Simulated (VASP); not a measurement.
# GaAs (R3m) in VASP: relaxation of the atoms with HSE06

Aim: the relaxation of the atoms of GaAs with HSE06.

All numbers are computed with VASP 6.6.1; they aren't measurements. Logs are shortened: lines on timing, memory, paths and dates and some standing lists are left out, and cuts for length are marked.

**1. The cell of the first run**

Symmetry: R3m, No. 160, trigonal system. The conventional cell has a = 3.998 Å, b = 3.998 Å, c = 9.793 Å, α = 90.00°, β = 90.00°, γ = 120.00°. Within 3.2 Å of Ga (site symmetry 3m) lie 4 As at 2.43 to 2.50 Å. As (site symmetry 3m) has 4 Ga at 2.43 to 2.50 Å within 3.2 Å.

**2. Relaxation of the atoms, HSE06**

The input, POSCAR:

```
GaAs
1.0
    0.0000000000      2.8270000000      2.8270000000
    2.8270000000      0.0000000000      2.8270000000
    2.8270000000      2.8270000000      0.0000000000
Ga As
1 1
Direct
    0.0000000000      0.0000000000      0.0000000000
    0.2550000000      0.2550000000      0.2550000000
```

The input, INCAR.step1:

```
SYSTEM = GaAs
PREC = Accurate
ENCUT = 450
EDIFF = 1E-5
ISMEAR = 0
SIGMA = 0.01
LREAL = .False.
LASPH = .True.
NELM = 120
ALGO = Normal
LWAVE = .True.
LCHARG = .False.
GGA = PE
NBANDS = 16
GGA_COMPAT = .False.
IBRION = 2
EDIFFG = -0.01
NELMIN = 4
NSW = 100
```

The input, INCAR.step2:

```
SYSTEM = GaAs
PREC = Accurate
ENCUT = 450
EDIFF = 1E-7
ISMEAR = 0
SIGMA = 0.01
LREAL = .False.
LASPH = .True.
NELM = 120
ALGO = Normal
ISIF = 2
LWAVE = .False.
LCHARG = .False.
GGA = PE
LHFCALC = .True.
HFSCREEN = 0.2079
PRECFOCK = Normal
IBRION = 2
NSW = 28
EDIFFG = -0.005
ISTART = 1
GGA_COMPAT = .False.
NELMIN = 4
```

The input, KPOINTS:

```
Automatic mesh
0
Gamma
  3 3 3
  0 0 0
```

Potentials or basis: VASP PAW PBE potentials, release 64 (Ga_d, As).

Command:

```sh
$ cat potpaw_PBE.64/Ga_d/POTCAR potpaw_PBE.64/As/POTCAR > POTCAR
$ cp INCAR.step1 INCAR
$ mpirun -np 1 vasp_std > vasp.out
$ cp INCAR.step2 INCAR
$ mpirun -np 1 vasp_std > vasp.out
```

OUTCAR:

```text
SYSTEM = GaAs
   PREC = Accurate
   ENCUT = 450
   EDIFF = 1E-7
   ISMEAR = 0
   LREAL = .False.
   LASPH = .True.
   NELM = 120
   ISIF = 2
   GGA = PE
   LHFCALC = .True.
   HFSCREEN = 0.2079
   PRECFOCK = Normal
   IBRION = 2
   NSW = 28
   EDIFFG = -0.005
   ISTART = 1
   NELMIN = 4

 ion  position               nearest neighbor table
   1  0.000  0.000  0.000-   2 2.43   2 2.43   2 2.43   2 2.50
   2  0.255  0.255  0.255-   1 2.43   1 2.43   1 2.43   1 2.50

  LATTYP: Found a face centered cubic cell.
 ALAT       =     5.6540000000

  Lattice vectors:

 A1 = (   0.0000000000,   2.8270000000,   2.8270000000)
 A2 = (   2.8270000000,   0.0000000000,   2.8270000000)
 A3 = (   2.8270000000,   2.8270000000,   0.0000000000)

Analysis of symmetry for initial positions (statically):
=====================================================================
 Subroutine PRICEL returns:
 Original cell was already a primitive cell.

 Routine SETGRP: Setting up the symmetry group for a
 face centered cubic supercell.

 Subroutine GETGRP returns: Found  6 space group operations
 (whereof  6 operations were pure point group operations)
 out of a pool of 48 trial point group operations.

The static configuration has the point symmetry C_3v.

Analysis of symmetry for dynamics (positions and initial velocities):
=====================================================================
 Subroutine PRICEL returns:
 Original cell was already a primitive cell.

 Routine SETGRP: Setting up the symmetry group for a
 face centered cubic supercell.

 Subroutine GETGRP returns: Found  6 space group operations
 (whereof  6 operations were pure point group operations)
 out of a pool of 48 trial point group operations.

The dynamic configuration has the point symmetry C_3v.

 Subroutine INISYM returns: Found  6 space group operations
 (whereof  6 operations are pure point group operations),
 and found     1 'primitive' translations

----------------------------------------------------------------------------------------

                                     Primitive cell

  volume of cell :      45.1864

  direct lattice vectors                    reciprocal lattice vectors
     0.000000000  2.827000000  2.827000000    -0.176865936  0.176865936  0.176865936
     2.827000000  0.000000000  2.827000000     0.176865936 -0.176865936  0.176865936
     2.827000000  2.827000000  0.000000000     0.176865936  0.176865936 -0.176865936

  length of vectors
     3.997981741  3.997981741  3.997981741     0.306340787  0.306340787  0.306340787

  position of ions in fractional coordinates (direct lattice)
     0.000000000  0.000000000  0.000000000
     0.255000000  0.255000000  0.255000000

  ion indices of the primitive-cell ions
   primitive index   ion index
                 1           1
                 2           2

----------------------------------------------------------------------------------------

 KPOINTS: Automatic mesh

Automatic generation of k-mesh.
 Grid dimensions read from file:
 generate k-points for:    3    3    3

 Generating k-lattice:

  Cartesian coordinates                     Fractional coordinates (reciprocal lattice)
    -0.058955312  0.058955312  0.058955312     0.333333333  0.000000000  0.000000000
     0.058955312 -0.058955312  0.058955312     0.000000000  0.333333333  0.000000000
     0.058955312  0.058955312 -0.058955312     0.000000000  0.000000000  0.333333333

  Length of vectors
     0.102113596  0.102113596  0.102113596

  Shift w.r.t. Gamma in fractional coordinates (k-lattice)
     0.000000000  0.000000000  0.000000000

 Subroutine IBZKPT returns following result:
 ===========================================

 Found      6 irreducible k-points:

 Following reciprocal coordinates:
            Coordinates               Weight
  0.000000  0.000000  0.000000      1.000000
  0.333333  0.000000  0.000000      6.000000
  0.333333  0.333333  0.333333      2.000000
  0.333333  0.333333  0.000000      6.000000
 -0.333333  0.333333  0.000000      6.000000
  0.333333  0.333333 -0.333333      6.000000
   k-points           NKPTS =      6   k-points in BZ     NKDIM =     27   number of bands    NBANDS=     13
   number of dos      NEDOS =    301   number of ions     NIONS =      2
   total plane-waves  NPLWV =  21952
   dimension x,y,z NGX =    28 NGY =   28 NGZ =   28
   dimension x,y,z NGXF=    56 NGYF=   56 NGZF=   56
   ions per type =               1   1
   NGX,Y,Z   is equivalent  to a cutoff of  11.64, 11.64, 11.64 a.u.
   NGXF,Y,Z  is equivalent  to a cutoff of  23.29, 23.29, 23.29 a.u.
 SYSTEM =  GaAs
   PREC   = accura    normal or accurate (medium, high low for compatibility)
   ISTART =      1    job   : 0-new  1-cont  2-samecut
   ICHARG =      0    charge: 1-file 2-atom 10-const
   ISPIN  =      1    spin polarized calculation?
   LNONCOLLINEAR =      F non collinear calculations
   LSORBIT =      F    spin-orbit coupling
   LASPH  =      T    aspherical Exc in radial PAW
   ENCUT  =  450.0 eV  33.07 Ry    5.75 a.u.   6.92  6.92  6.92*2*pi/ulx,y,z
   NELM   =    120;   NELMIN=  4; NELMDL=  0     # of ELM steps
   EDIFF  = 0.1E-06   stopping-criterion for ELM
   LREAL  =      F    real-space projection
   EDIFFG = -.5E-02   stopping-criterion for IOM
   NSW    =     28    number of steps for IOM
   IBRION =      2    ionic relax: 0-MD 1-quasi-New 2-CG
   NFREE  =      1    steps in history (QN), initial steepest desc. (CG)
   ISIF   =      2    stress and relaxation
   ISYM   =      3    0-nonsym 1-usesym 2-fastsym
   POTIM  = 0.5000    time-step for ionic-motion
   TEBEG  =    0.0;   TEEND  =   0.0 temperature during run
   PSTRESS=    0.0 pullay stress
   NELECT =      18.0000    total number of electrons
   NUPDOWN=      -1.0000    fix difference up-down
   EMIN   =  10.00;   EMAX   =-10.00  energy-range for DOS
   EFERMI =   0.00;   METHOD = LEGACY
   ISMEAR =     0;   SIGMA  =   0.01  broadening in eV -4-tet -1-fermi 0-gaus
   EFERMI_NEDOS =   21; number of points for ismear=-14 and -15
   IALGO  =     38    algorithm
   IMIX   =      1    mixing-type and parameters
     AMIX     =   0.40;   BMIX     =  1.00
     AMIX_MAG =   1.60;   BMIX_MAG =  1.00
  volume/ion in A,a.u.               =      22.59       152.47
  Fermi-wavevector in a.u.,A,eV,Ry     =   1.204564  2.276296 19.741704  1.450974
  Thomas-Fermi vector in A             =   2.340285
   LORBIT       =      0    0 simple, 1 ext, 2 COOP (PROOUT), +10 PAW based schemes
   GGA     = PE    functional components
   LHFCALC =     T    Hartree Fock is set to
   PRECFOCK=normal    Normal, Fast or Accurate (Low or Medium for compatibility)
   ENCUT4O =  -1.0   cutoff for four orbital integrals eV
   NKREDX  =     1    reduce k-point grid by
   NKREDY  =     1    reduce k-point grid by
   NKREDZ  =     1    reduce k-point grid by
   AEXX    =    0.2500 exact exchange contribution
   HFSCREEN=    0.2079 screening length (either q_TF or 0.3 A-1)
   HFSCREENC=   0.2079 screening length for correlation (either q_TF or 0.3 A-1)
   ENCUTFOCK=  -1.0 apply spherical cutoff to Coloumb kernel
   IVDW    =     0    specifies the selected vdW correction
   LEPSILON=     F    determine dielectric tensor
   LRPA    =     F    only Hartree local field effects (RPA)
 conjugate gradient relaxation of ions
 non-spin polarized calculation
 Gauss-broadening in eV      SIGMA  =   0.01
  energy-cutoff  :      450.00
  volume of cell :       45.19
 maximum number of plane-waves:      1002
  NGX = 24; NGY = 24; NGZ = 24

--------------------------------------- Ionic step        1  -------------------------------------------

 number of electron      17.9999986 magnetization

 Free energy of the ion-electron system (eV)
  ---------------------------------------------------
  ext. energy  EPLUGINS =         0.00000000
  ---------------------------------------------------
  free energy    TOTEN  =        -9.32986836 eV

  energy without entropy =       -9.32986836  energy(sigma->0) =       -9.32986836

------------------------ aborting loop because EDIFF is reached ----------------------------------------

  FORCE on cell =-STRESS in cart. coord.  units (eV):
  Direction    XX          YY          ZZ          XY          YZ          ZX
  --------------------------------------------------------------------------------------
  -------------------------------------------------------------------------------------
  Total        0.6055425      0.6055425      0.6055425     -0.1800538     -0.1800538     -0.1800538
  in kB       21.4707779     21.4707779     21.4707779     -6.3841843     -6.3841843     -6.3841843
  external PRESSURE =      21.4707779 kB  Pullay stress =       0.0000000 kB

 VOLUME and BASIS-vectors are now :
 -----------------------------------------------------------------------------
  energy-cutoff  :      450.00
  volume of cell :       45.19
      direct lattice vectors                 reciprocal lattice vectors
     0.000000000  2.827000000  2.827000000    -0.176865936  0.176865936  0.176865936
     2.827000000  0.000000000  2.827000000     0.176865936 -0.176865936  0.176865936
     2.827000000  2.827000000  0.000000000     0.176865936  0.176865936 -0.176865936
[... 37 lines left out ...]
 POSITION                                       TOTAL-FORCE (eV/Angst)
 -----------------------------------------------------------------------------------
      0.01276      0.01276      0.01276         0.027955      0.027955      0.027955
      1.42901      1.42901      1.42901        -0.027955     -0.027955     -0.027955
 -----------------------------------------------------------------------------------
    total drift:                               -0.000627     -0.000614     -0.000407

  FREE ENERGIE OF THE ION-ELECTRON SYSTEM (eV)
  ---------------------------------------------------
  free  energy   TOTEN  =        -9.3413156271 eV

  energy  without entropy=       -9.3413156271  energy(sigma->0) =       -9.34131563

--------------------------------------- Ionic step        3  -------------------------------------------

 number of electron      17.9999996 magnetization

 Free energy of the ion-electron system (eV)
  ---------------------------------------------------
  ext. energy  EPLUGINS =         0.00000000
  ---------------------------------------------------
  free energy    TOTEN  =        -9.34143111 eV

  energy without entropy =       -9.34143111  energy(sigma->0) =       -9.34143111

 E-fermi :   3.6111     XC(G=0):  -7.9092

 val. band max:        3.5396321903   @ k =   0.0000   0.0000   0.0000
 cond. band min:       5.1043824495   @ k =   0.0000   0.0000   0.0000
 fundamental gap:      1.5647502592
 Fermi energy:         3.6110878379

 k-point     1 :       0.0000    0.0000    0.0000
  band No.  band energies     occupation
      1     -13.8742      2.00000
      2     -13.8741      2.00000
      3     -13.8741      2.00000
      4     -13.7935      2.00000
      5     -13.7935      2.00000
      6     -10.3377      2.00000
      7       3.5394      2.00000
      8       3.5396      2.00000
      9       3.5396      2.00000
     10       5.1044      0.00000
     11       8.1054      0.00000
     12       8.1054      0.00000
     13       8.1055      0.00000

 k-point     2 :       0.3333    0.0000    0.0000
  band No.  band energies     occupation
      1     -13.9121      2.00000
      2     -13.8597      2.00000
      3     -13.8596      2.00000
      4     -13.7925      2.00000
      5     -13.7925      2.00000
      6      -9.0931      2.00000
      7      -2.1904      2.00000
      8       2.5528      2.00000
      9       2.5529      2.00000
     10       5.6435      0.00000
     11       9.1080      0.00000
[... 86 lines left out ...]
 POSITION                                       TOTAL-FORCE (eV/Angst)
 -----------------------------------------------------------------------------------
      0.01414      0.01414      0.01414        -0.000097     -0.000097     -0.000097
      1.42763      1.42763      1.42763         0.000097      0.000097      0.000097
 -----------------------------------------------------------------------------------
    total drift:                               -0.000316     -0.000276     -0.000307

  FREE ENERGIE OF THE ION-ELECTRON SYSTEM (eV)
  ---------------------------------------------------
  free  energy   TOTEN  =        -9.3414311059 eV

  energy  without entropy=       -9.3414311059  energy(sigma->0) =       -9.34143111

 reached required accuracy - stopping structural energy minimisation
```

Wall time 5.1 min (1 thread of Intel Xeon 8481C, shared host); peak memory 0.28 GiB.

Results:

* Free energy: -9.3414 eV
* Energy gained by relaxing: 5.8 meV/atom
* Ionic steps: 3
* Pressure after relaxing: 2.1 GPa
* Band gap on the k mesh: 1.56 eV

Step by step:
| step | energy change (eV) | largest force (eV/Å) | pressure (GPa) |
| --- | --- | --- | --- |
| 1 | 0.0000 | 0.4582 | 2.15 |
| 2 | -0.0114 | 0.0484 | 2.07 |
| 3 | -0.0116 | 0.0002 | 2.07 |

Final structure:
```
Ga As
1.0
     0.00000    2.82700    2.82700
     2.82700    0.00000    2.82700
     2.82700    2.82700    0.00000
Ga As
1 1
Direct
  0.00250 0.00250 0.00250
  0.25250 0.25250 0.25250
```

Levels at points of the mesh, in eV from the valence-band top:
```
           k point  band 6  band 7  band 8  band 9  band 10  band 11  band 12  band 13
(0.00, 0.00, 0.00)  -13.88    0.00    0.00    0.00     1.56     4.57     4.57     4.57
```

Caveat: the k points lie up to 0.64 Å⁻¹ apart; the PAW data sets were made with another functional, which shifts forces and pressure a little.
